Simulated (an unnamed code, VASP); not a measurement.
**One calculation of P, two programs**

```
P
1.0
     5.65299    0.00000    0.00000
    -2.82649    4.89563    0.00000
     0.00000    0.00000    3.46553
P
3
Cartesian
  0.0000 0.0000 0.0000
  0.0000 3.2638 1.7328
  2.8265 1.6319 1.7328
```

Alike in both runs: task relaxation of cell and atoms; functional PBE; k mesh 6 × 6 × 6; occupations gaussian, width 0.1 eV; no spin polarisation.

|  | VASP | unnamed code |
| --- | --- | --- |
| version | VASP 6.6.1 | unnamed code |
| potentials or method | VASP PAW PBE potentials, release 64 (P) | scalar-relativistic, plane waves, PAW |
| plane-wave cutoff (eV) | 600 | 420 |
| valence electrons in the cell | 15 | 15 |

VASP gave:

```
gap on the k mesh at the Fermi level, each at its own relaxed structure (eV)  : none
relaxed volume (Å³/atom)                                                      : 14.31
relaxed length of the cell vector where the two differ most in proportion (Å) : 2.628
```

Q: Estimate the unnamed code's values.

A: gap on the k mesh at the Fermi level, each at its own relaxed structure (eV): none; relaxed volume (Å³/atom): 14.81; relaxed length of the cell vector where the two differ most in proportion (Å): 2.429.

A gap of «none» marks a metal or a gap that the smearing closes. One of these differences is far larger than is usual between the two programs; its cause wasn't traced.

Noted on VASP's run: the volume moved by over 15 %; too few bands were computed for a metal, which touches its energy and stress.
